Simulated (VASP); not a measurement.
# ZnS (P6_3mc) in VASP: notebook, part 2 of 2

VASP 6.6.1. The steps go on from the part before.

## Step 5: Single point, r2SCAN (film at in-plane strain -0.005)

POSCAR

```
ZnS
1.0
    3.7871847368      0.0000000000      0.0000000000
   -1.8935923684      3.2797981909      0.0000000000
    0.0000000000      0.0000000000      6.2635710982
Zn S
2 2
Direct
    0.3333333333      0.6666666667      0.0061400396
    0.6666666667      0.3333333333      0.5061400396
    0.3333333333      0.6666666667      0.3788599604
    0.6666666667      0.3333333333      0.8788599604
```

INCAR.step1

```
SYSTEM = ZnS
PREC = Accurate
ENCUT = 550
ISMEAR = 0
SIGMA = 0.01
LREAL = .False.
LASPH = .True.
NELM = 120
NBANDS = 26
GGA = PE
ALGO = Normal
EDIFF = 1E-5
LWAVE = .True.
LCHARG = .False.
GGA_COMPAT = .False.
```

INCAR.step2

```
SYSTEM = ZnS
PREC = Accurate
ENCUT = 550
EDIFF = 1E-6
ISMEAR = 0
SIGMA = 0.01
LREAL = .False.
LASPH = .True.
NELM = 120
ALGO = Normal
ISIF = 2
LWAVE = .False.
LCHARG = .False.
METAGGA = R2SCAN
LMIXTAU = .True.
NBANDS = 26
ISTART = 1
GGA_COMPAT = .False.
```

KPOINTS

```
regular mesh
0
Gamma
  6 6 4
  0 0 0
```

Potentials or basis: VASP PAW PBE potentials, release 64 (Zn, S).

Launch:

```console
$ cat potpaw_PBE.64/Zn/POTCAR potpaw_PBE.64/S/POTCAR > POTCAR
$ cp INCAR.step1 INCAR
$ mpirun -np 1 vasp_std > vasp.out
$ cp INCAR.step2 INCAR
$ mpirun -np 1 vasp_std > vasp.out
```

OUTCAR:

```text
SYSTEM = ZnS
   PREC = Accurate
   ENCUT = 550
   EDIFF = 1E-6
   ISMEAR = 0
   LREAL = .False.
   LASPH = .True.
   NELM = 120
   ISIF = 2
   METAGGA = R2SCAN
   ISTART = 1

 ion  position               nearest neighbor table
   1  0.333  0.667  0.006-   4 2.33   4 2.33   4 2.33   3 2.33
   2  0.667  0.333  0.506-   3 2.33   3 2.33   3 2.33   4 2.33
   3  0.333  0.667  0.379-   2 2.33   2 2.33   2 2.33   1 2.33
   4  0.667  0.333  0.879-   1 2.33   1 2.33   1 2.33   2 2.33

  LATTYP: Found a hexagonal cell.
 ALAT       =     3.7871847368
[... 805 lines left out ...]
  --------------------------------------------------------------------------------------
  -------------------------------------------------------------------------------------
  Total        0.4204142      0.4204142      0.0302033      0.0000000     -0.0000000      0.0000000
  in kB        8.6576960      8.6576960      0.6219832      0.0000000     -0.0000000      0.0000000
  external PRESSURE =       5.9791250 kB  Pullay stress =       0.0000000 kB

 VOLUME and BASIS-vectors are now :
 -----------------------------------------------------------------------------
  energy-cutoff  :      550.00
  volume of cell :       77.80
      direct lattice vectors                 reciprocal lattice vectors
     3.787184737  0.000000000  0.000000000     0.264048381  0.152448404  0.000000000
    -1.893592368  3.279798191  0.000000000     0.000000000  0.304896808  0.000000000
     0.000000000  0.000000000  6.263571098     0.000000000  0.000000000  0.159653333

 POSITION                                       TOTAL-FORCE (eV/Angst)
 -----------------------------------------------------------------------------------
     -0.00000      2.18653      0.03846         0.000000     -0.000000      0.011842
      1.89359      1.09327      3.17024        -0.000000     -0.000000      0.011842
     -0.00000      2.18653      2.37302        -0.000000      0.000000     -0.011842
      1.89359      1.09327      5.50480         0.000000     -0.000000     -0.011842
 -----------------------------------------------------------------------------------
    total drift:                               -0.000000     -0.000000      0.046856

  FREE ENERGIE OF THE ION-ELECTRON SYSTEM (eV)
  ---------------------------------------------------
  free  energy   TOTEN  =       -37.7187308536 eV

  energy  without entropy=      -37.7187308536  energy(sigma->0) =      -37.71873085
```

Wall time 2.6 min (1 thread of Intel Xeon (Emerald Rapids), shared host); peak memory 0.22 GiB.

What came out:

- Free energy: -37.7187 eV
- Pressure: 0.6 GPa
- Largest force: 0.012 eV/Å
- Band gap on the k mesh: 2.79 eV

Forces on the atoms (eV/Å):
```
Zn   0.000  0.000  0.012
Zn   0.000  0.000  0.012
S    0.000  0.000 -0.012
S    0.000  0.000 -0.012
```

Stress tensor (GPa, compression positive):
```
0.87 0.00 0.00
0.00 0.87 0.00
0.00 0.00 0.06
```

Levels at points of the mesh, in eV from the valence-band top:
| k point | band 16 | band 17 | band 18 | band 19 | band 20 | band 21 |
| --- | --- | --- | --- | --- | --- | --- |
| (0.00, 0.00, 0.00) | -0.13 | 0.00 | 0.00 | 2.79 | 3.69 | 6.82 |
| (0.50, 0.00, 0.00) | -2.32 | -1.78 | -0.93 | 4.07 | 4.77 | 5.39 |
| (0.00, 0.00, 0.50) | -0.48 | -0.48 | -0.48 | 4.16 | 4.16 | 7.28 |
| (0.50, 0.00, 0.50) | -1.75 | -1.67 | -1.67 | 3.93 | 3.93 | 5.64 |

Caveat: the cell differs from its parent crystal (film at in-plane strain -0.005); the PAW data sets were made with another functional, which shifts forces and pressure a little.

## Step 6: Single point, r2SCAN (in-plane strain -0.005)

POSCAR

```
ZnS
1.0
    3.7871847368      0.0000000000      0.0000000000
   -1.8935923684      3.2797981909      0.0000000000
    0.0000000000      0.0000000000      6.2653008740
Zn S
2 2
Direct
    0.3333333333      0.6666666667      0.0053957873
    0.6666666667      0.3333333333      0.5053957873
    0.3333333333      0.6666666667      0.3796042127
    0.6666666667      0.3333333333      0.8796042127
```

INCAR.step1

```
PREC = Accurate ; ENCUT = 550
ISMEAR = 0 ; SIGMA = 0.01
LREAL = F ; LASPH = T
NELM = 120 ; NBANDS = 26
GGA = PE ; ALGO = Normal
EDIFF = 1E-5 ; LWAVE = T
LCHARG = F ; GGA_COMPAT = F
```

INCAR.step2

```
PREC = Accurate ; ENCUT = 550
EDIFF = 1E-6 ; ISMEAR = 0
SIGMA = 0.01 ; LREAL = F
LASPH = T ; NELM = 120
ALGO = Normal ; ISIF = 2
LWAVE = F ; LCHARG = F
METAGGA = R2SCAN ; LMIXTAU = T
NBANDS = 26 ; ISTART = 1
GGA_COMPAT = F
```

KPOINTS

```
Automatic mesh
0
Gamma
  6 6 4
```

Potentials or basis: VASP PAW PBE potentials, release 64 (Zn, S).

Launch:

```console
$ cat potpaw_PBE.64/Zn/POTCAR potpaw_PBE.64/S/POTCAR > POTCAR
$ cp INCAR.step1 INCAR
$ mpirun -np 1 vasp_std > vasp.out
$ cp INCAR.step2 INCAR
$ mpirun -np 1 vasp_std > vasp.out
```

OUTCAR:

```text
PREC = Accurate
   ENCUT = 550
   EDIFF = 1E-6
   ISMEAR = 0
   LREAL = F
   LASPH = T
   NELM = 120
   ISIF = 2
   METAGGA = R2SCAN
   ISTART = 1

 ion  position               nearest neighbor table
   1  0.333  0.667  0.005-   4 2.32   4 2.32   4 2.32   3 2.34
   2  0.667  0.333  0.505-   3 2.32   3 2.32   3 2.32   4 2.34
   3  0.333  0.667  0.380-   2 2.32   2 2.32   2 2.32   1 2.34
   4  0.667  0.333  0.880-   1 2.32   1 2.32   1 2.32   2 2.34

  LATTYP: Found a hexagonal cell.
 ALAT       =     3.7871847368
 C/A-ratio  =     1.6543425551

  Lattice vectors:

 A1 = (   3.7871847368,   0.0000000000,   0.0000000000)
 A2 = (  -1.8935923684,   3.2797981909,   0.0000000000)
 A3 = (   0.0000000000,   0.0000000000,   6.2653008740)

Analysis of symmetry for initial positions (statically):
=====================================================================
 Subroutine PRICEL returns:
 Original cell was already a primitive cell.

 Routine SETGRP: Setting up the symmetry group for a
 hexagonal supercell.

 Subroutine GETGRP returns: Found 12 space group operations
 (whereof  6 operations were pure point group operations)
 out of a pool of 24 trial point group operations.

The static configuration has the point symmetry C_3v.
 The point group associated with its full space group is C_6v.

Analysis of symmetry for dynamics (positions and initial velocities):
=====================================================================
 Subroutine PRICEL returns:
 Original cell was already a primitive cell.

 Routine SETGRP: Setting up the symmetry group for a
 hexagonal supercell.

 Subroutine GETGRP returns: Found 12 space group operations
 (whereof  6 operations were pure point group operations)
 out of a pool of 24 trial point group operations.

The dynamic configuration has the point symmetry C_3v.
 The point group associated with its full space group is C_6v.

 Subroutine INISYM returns: Found 12 space group operations
 (whereof  6 operations are pure point group operations),
 and found     1 'primitive' translations

----------------------------------------------------------------------------------------

                                     Primitive cell

  volume of cell :      77.8226

  direct lattice vectors                    reciprocal lattice vectors
     3.787184737  0.000000000  0.000000000     0.264048381  0.152448404  0.000000000
    -1.893592368  3.279798191  0.000000000     0.000000000  0.304896808  0.000000000
     0.000000000  0.000000000  6.265300874     0.000000000  0.000000000  0.159609254

  length of vectors
     3.787184737  3.787184737  6.265300874     0.304896808  0.304896808  0.159609254

  position of ions in fractional coordinates (direct lattice)
     0.333333333  0.666666667  0.005395787
     0.666666667  0.333333333  0.505395787
     0.333333333  0.666666667  0.379604213
     0.666666667  0.333333333  0.879604213

  ion indices of the primitive-cell ions
   primitive index   ion index
                 1           1
                 2           2
                 3           3
                 4           4

----------------------------------------------------------------------------------------

 KPOINTS: Automatic mesh

Automatic generation of k-mesh.
 Grid dimensions read from file:
 generate k-points for:    6    6    4

 Generating k-lattice:

  Cartesian coordinates                     Fractional coordinates (reciprocal lattice)
     0.044008064  0.025408067  0.000000000     0.166666667 -0.000000000  0.000000000
     0.000000000  0.050816135  0.000000000     0.000000000  0.166666667  0.000000000
     0.000000000  0.000000000  0.039902314     0.000000000  0.000000000  0.250000000

  Length of vectors
     0.050816135  0.050816135  0.039902314

  Shift w.r.t. Gamma in fractional coordinates (k-lattice)
     0.000000000  0.000000000  0.000000000

 Subroutine IBZKPT returns following result:
 ===========================================

 Found     21 irreducible k-points:

 Following reciprocal coordinates:
            Coordinates               Weight
  0.000000  0.000000  0.000000      1.000000
  0.166667  0.000000  0.000000      6.000000
  0.333333  0.000000  0.000000      6.000000
  0.500000  0.000000  0.000000      3.000000
  0.166667  0.166667  0.000000      6.000000
  0.333333  0.166667  0.000000     12.000000
[... 13 lines left out ...]
  0.333333  0.166667  0.500000     12.000000
  0.333333  0.333333  0.500000      2.000000
   k-points           NKPTS =     21   k-points in BZ     NKDIM =     21   number of bands    NBANDS=     26
   number of dos      NEDOS =    301   number of ions     NIONS =      4
   total plane-waves  NPLWV =  43200
   dimension x,y,z NGX =    30 NGY =   30 NGZ =   48
   dimension x,y,z NGXF=    60 NGYF=   60 NGZF=   96
   ions per type =               2   2
   NGX,Y,Z   is equivalent  to a cutoff of  13.17, 13.17, 12.74 a.u.
   NGXF,Y,Z  is equivalent  to a cutoff of  26.34, 26.34, 25.47 a.u.
 SYSTEM =  unknown system
   PREC   = accura    normal or accurate (medium, high low for compatibility)
   ISTART =      1    job   : 0-new  1-cont  2-samecut
   ICHARG =      0    charge: 1-file 2-atom 10-const
   ISPIN  =      1    spin polarized calculation?
   LNONCOLLINEAR =      F non collinear calculations
   LSORBIT =      F    spin-orbit coupling
   LASPH  =      T    aspherical Exc in radial PAW
   ENCUT  =  550.0 eV  40.42 Ry    6.36 a.u.   7.24  7.24 11.98*2*pi/ulx,y,z
   NELM   =    120;   NELMIN=  2; NELMDL=  0     # of ELM steps
   EDIFF  = 0.1E-05   stopping-criterion for ELM
   LREAL  =      F    real-space projection
   EDIFFG = 0.1E-04   stopping-criterion for IOM
   NSW    =      0    number of steps for IOM
   IBRION =     -1    ionic relax: 0-MD 1-quasi-New 2-CG
   NFREE  =      0    steps in history (QN), initial steepest desc. (CG)
   ISIF   =      2    stress and relaxation
   ISYM   =      2    0-nonsym 1-usesym 2-fastsym
   POTIM  = 0.5000    time-step for ionic-motion
   TEBEG  =    0.0;   TEEND  =   0.0 temperature during run
   PSTRESS=    0.0 pullay stress
   NELECT =      36.0000    total number of electrons
   NUPDOWN=      -1.0000    fix difference up-down
   EMIN   =  10.00;   EMAX   =-10.00  energy-range for DOS
   EFERMI =   0.00;   METHOD = LEGACY
   ISMEAR =     0;   SIGMA  =   0.01  broadening in eV -4-tet -1-fermi 0-gaus
   EFERMI_NEDOS =   21; number of points for ismear=-14 and -15
   IALGO  =     38    algorithm
   IMIX   =      4    mixing-type and parameters
     AMIX     =   0.40;   BMIX     =  1.00
     AMIX_MAG =   1.60;   BMIX_MAG =  1.00
  volume/ion in A,a.u.               =      19.46       131.29
  Fermi-wavevector in a.u.,A,eV,Ry     =   1.266117  2.392614 21.810848  1.603052
  Thomas-Fermi vector in A             =   2.399335
   LORBIT       =      0    0 simple, 1 ext, 2 COOP (PROOUT), +10 PAW based schemes
   METAGGA = R2SCAN    functional components
   LHFCALC =     F    Hartree Fock is set to
   AEXX    =    0.0000 exact exchange contribution
   IVDW    =     0    specifies the selected vdW correction
   LEPSILON=     F    determine dielectric tensor
   LRPA    =     F    only Hartree local field effects (RPA)
 non-spin polarized calculation
 Gauss-broadening in eV      SIGMA  =   0.01
  energy-cutoff  :      550.00
  volume of cell :       77.82
 maximum number of plane-waves:      2304
 NGX is ok and might be reduce to    30

 number of electron      36.0000039 magnetization

 Free energy of the ion-electron system (eV)
  ---------------------------------------------------
  ext. energy  EPLUGINS =         0.00000000
  ---------------------------------------------------
  free energy    TOTEN  =       -37.71794211 eV

  energy without entropy =      -37.71794211  energy(sigma->0) =      -37.71794211

 E-fermi :   2.1003     XC(G=0): -10.3475

 val. band max:        1.9941136006   @ k =   0.0000   0.0000   0.0000
 cond. band min:       4.7921781951   @ k =   0.0000   0.0000   0.0000
 fundamental gap:      2.7980645945
 Fermi energy:         2.1002977571

 k-point     1 :       0.0000    0.0000    0.0000
  band No.  band energies     occupation
      1     -11.8191      2.00000
      2     -10.8653      2.00000
      3      -4.5773      2.00000
      4      -4.5686      2.00000
      5      -4.5686      2.00000
      6      -4.4789      2.00000
[... 598 lines left out ...]
     25      12.2514      0.00000
     26      12.2514      0.00000

------------------------ aborting loop because EDIFF is reached ----------------------------------------

  FORCE on cell =-STRESS in cart. coord.  units (eV):
  Direction    XX          YY          ZZ          XY          YZ          ZX
  --------------------------------------------------------------------------------------
  -------------------------------------------------------------------------------------
  Total        0.4852824      0.4852824     -0.1199865      0.0000000      0.0000000     -0.0000000
  in kB        9.9907841      9.9907841     -2.4702303      0.0000000      0.0000000     -0.0000000
  external PRESSURE =       5.8371127 kB  Pullay stress =       0.0000000 kB

 VOLUME and BASIS-vectors are now :
 -----------------------------------------------------------------------------
  energy-cutoff  :      550.00
  volume of cell :       77.82
      direct lattice vectors                 reciprocal lattice vectors
     3.787184737  0.000000000  0.000000000     0.264048381  0.152448404  0.000000000
    -1.893592368  3.279798191  0.000000000     0.000000000  0.304896808  0.000000000
     0.000000000  0.000000000  6.265300874     0.000000000  0.000000000  0.159609254

 POSITION                                       TOTAL-FORCE (eV/Angst)
 -----------------------------------------------------------------------------------
     -0.00000      2.18653      0.03381        -0.000000      0.000000      0.069572
      1.89359      1.09327      3.16646         0.000000     -0.000000      0.069572
     -0.00000      2.18653      2.37833        -0.000000      0.000000     -0.069572
      1.89359      1.09327      5.51099         0.000000      0.000000     -0.069572
 -----------------------------------------------------------------------------------
    total drift:                               -0.000000     -0.000000      0.056906

  FREE ENERGIE OF THE ION-ELECTRON SYSTEM (eV)
  ---------------------------------------------------
  free  energy   TOTEN  =       -37.7179421083 eV

  energy  without entropy=      -37.7179421083  energy(sigma->0) =      -37.71794211
```

It took 2.9 min on 1 thread of Intel Xeon 8481C, shared host; peak memory 0.22 GiB.

What came out:

| Item | Value |
| --- | --- |
| Free energy | -37.7179 eV |
| Pressure | 0.6 GPa |
| Largest force | 0.070 eV/Å |
| Band gap on the k mesh | 2.80 eV |

Forces on the atoms (eV/Å):
```
Zn   0.000  0.000  0.070
Zn   0.000  0.000  0.070
S    0.000  0.000 -0.070
S    0.000  0.000 -0.070
```

Caveat: the cell differs from its parent crystal (in-plane strain -0.005); the PAW data sets were made with another functional, which shifts forces and pressure a little.

## Step 7: Summary

```csv
cell,gap on the mesh (eV),pressure (GPa),largest force (eV/Å)
"a = 3.730, b = 3.730, c = 6.320 Å, angles 90.0, 90.0, 120.0°, 4 atoms, in-plane strain -0.02, then relaxed in part",2.79,2.3,0.01
"a = 3.825, b = 3.825, c = 6.225 Å, angles 90.0, 90.0, 120.0°, 4 atoms, in-plane strain +0.005, then relaxed in part",2.78,-0.5,0.01
"a = 3.768, b = 3.768, c = 6.281 Å, angles 90.0, 90.0, 120.0°, 4 atoms, film at in-plane strain -0.01",2.80,1.2,0.01
"a = 3.787, b = 3.787, c = 6.264 Å, angles 90.0, 90.0, 120.0°, 4 atoms, film at in-plane strain -0.005",2.79,0.6,0.01
"a = 3.787, b = 3.787, c = 6.265 Å, angles 90.0, 90.0, 120.0°, 4 atoms, in-plane strain -0.005",2.80,0.6,0.07
```

Alike in all rows: task single point; level r2SCAN; potentials or basis VASP PAW PBE potentials, release 64 (Zn, S); no spin polarisation; k mesh 6 × 6 × 4; cutoff (eV) 550; smearing gaussian 0.01 eV.

Caveats: the PAW data sets were made with another functional, which shifts forces and pressure a little.

Absolute energies hang on the potentials; compare differences alone.
